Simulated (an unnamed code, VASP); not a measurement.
**One calculation of Be2CN, two programs**

The input INCAR:

```
SYSTEM = Be2CN
ALGO = Normal ; EDIFF = 1E-6
ENCUT = 520 ; GGA = PE
ISIF = 2 ; ISMEAR = 0
ISPIN = 2 ; LASPH = .TRUE.
LCHARG = .FALSE. ; LORBIT = 11
LREAL = .FALSE. ; LWAVE = .FALSE.
MAGMOM = 0 0 1 1 ; NBANDS = 18
NELM = 150 ; PREC = Accurate
SIGMA = 0.1
```

The input KPOINTS:

```
k-points
0
G
  6 6 4
  0 0 0
```

POSCAR

```
Be2CN
1.0
    2.8042218200      0.0000000000      0.0000000000
   -1.4021109100      2.4285273300      0.0000000000
    0.0000000000      0.0000000000      4.6449013800
Be C N
2 1 1
Direct
    0.0000000000      0.0000000000      0.0000000000
    0.3333333300      0.6666666700      0.5166264300
    0.0000000000      0.0000000000      0.3758960300
    0.3333333300      0.6666666700      0.8820809100
```

Input for the unnamed code:

```yaml
crystal:
  lattice:
    - [2.80422182, 0.0, 0.0]
    - [-1.40211091, 2.42852733, 0.0]
    - [0.0, 0.0, 4.64490138]
  atoms:
    - { symbol: Be, position: [0.0, 0.0, 0.0] }
    - { symbol: Be, position: [0.33333333, 0.66666667, 0.51662643] }
    - { symbol: C, position: [0.0, 0.0, 0.37589603], spin: 1.0 }
    - { symbol: "N", position: [0.33333333, 0.66666667, 0.88208091], spin: 1.0 }
basis:
  ecutwfc: 420
kpoints:
  mp_grid: { grid: [6, 6, 4] }
hamiltonian:
  xc: pbe
scf:
  occupations: { method: gaussian, width: 0.1 }
  lower_state_search: "off"
output:
  forces: true
  stress: true
  eigenvalues: true
  populations: true
magnetization:
  spin_polarized: true
```

Alike in both runs: task single point; functional PBE; k mesh 6 × 6 × 4; occupations gaussian, width 0.1 eV; collinear spin.

```csv
,VASP,unnamed code
version,VASP 6.6.1,unnamed code
potentials or method,"VASP PAW PBE potentials, release 64 (Be, C, N), cutoff 520 eV","scalar-relativistic, plane waves, PAW"
valence electrons in the cell,13,13
```

```csv
,VASP,unnamed code,unnamed code less VASP
gap on the k mesh at the Fermi level (eV),none,none,-
pressure (GPa),10.1,9.9,-0.19
"traceless stress, the component that is largest in VASP (GPa)",1.31,1.30,-0.014
rms of the force components (eV/Å),0.785,0.786,+0.0011
net moment per atom (μB),0.09,0.09,0.000
size of the moment on the site where the two differ most (μB),0.04,0.02,-0.024
```

Site moments also hang on the region over which each program counts them. Atom by atom the forces differ by 0.001 eV/Å (rms over components). A gap of «none» marks a metal or a gap that the smearing closes. With one functional, cell and mesh, what is left measures potentials, basis and numerics.

The k mesh is coarse, so the values compare programs but aren't converged.

Time and hardware:

- unnamed code: 3.3 s of wall time on 1 thread of an Intel Xeon 6975P-C (Granite Rapids), started by `dft run input.yaml --threads 1 --pin off --max-ram 2048MiB --backend cpu --events-out ev --progress --plain --runs-dir out`.

Each run was timed once on a host shared with other jobs, which can slow it. A time includes anything else that the run computed. The unnamed code was a development build. These times show the scale of the cost.
